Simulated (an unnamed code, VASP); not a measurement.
# Os: VASP beside the unnamed code

```
Os
1.0
     5.17298    0.00000    0.00000
     0.00000    4.70561    0.00000
    -1.40120    0.00000    5.00969
Os
8
Direct
  0.86208 0.15804 0.13870
  0.13792 0.65804 0.36130
  0.13792 0.84196 0.86130
  0.86208 0.34196 0.63870
  0.39333 0.16179 0.29600
  0.60667 0.66179 0.20400
  0.60667 0.83821 0.70400
  0.39333 0.33821 0.79600
```

Alike in both runs: task single point; functional PBE; k mesh 6 × 6 × 6; occupations fermi-dirac, width 0.05 eV; no spin polarisation.

|  | VASP | unnamed code |
| --- | --- | --- |
| version | VASP 6.6.1 | unnamed code |
| potentials or method | VASP PAW PBE potentials, release 64 (Os) | unnamed-code PAW |
| plane-wave cutoff (eV) | 520 | 420 |
| valence electrons in the cell | 64 | 128 |

The unnamed code gave:

* gap on the k mesh at the Fermi level (eV): none
* pressure (GPa): -10.2
* traceless stress, the component that is largest in VASP (GPa): 0.18
* rms of the force components (eV/Å): 0.062

Task: What did VASP give for the same quantities?

Result: gap on the k mesh at the Fermi level (eV): none; pressure (GPa): -10.6; traceless stress, the component that is largest in VASP (GPa): 0.17; rms of the force components (eV/Å): 0.058.

Atom by atom the forces differ by 0.009 eV/Å (rms over components). A gap of «none» marks a metal or a gap that the smearing closes. VASP's potentials hold 64 valence electrons a cell and the unnamed code's 128, so a difference there can come from the potentials and not from the codes.

Neither program's run includes spin-orbit coupling.

Cost of the runs:

- unnamed code: 14 s of wall time on 4 threads of an Arm Neoverse V1, started by `dft run input.yaml --threads 4 --pin off --max-ram 10240MiB --backend cpu --events-out ev --progress --plain --runs-dir out`.

Each run was timed once on a shared host, so it is rough. A time includes anything else that the run computed. The unnamed code was a development build.
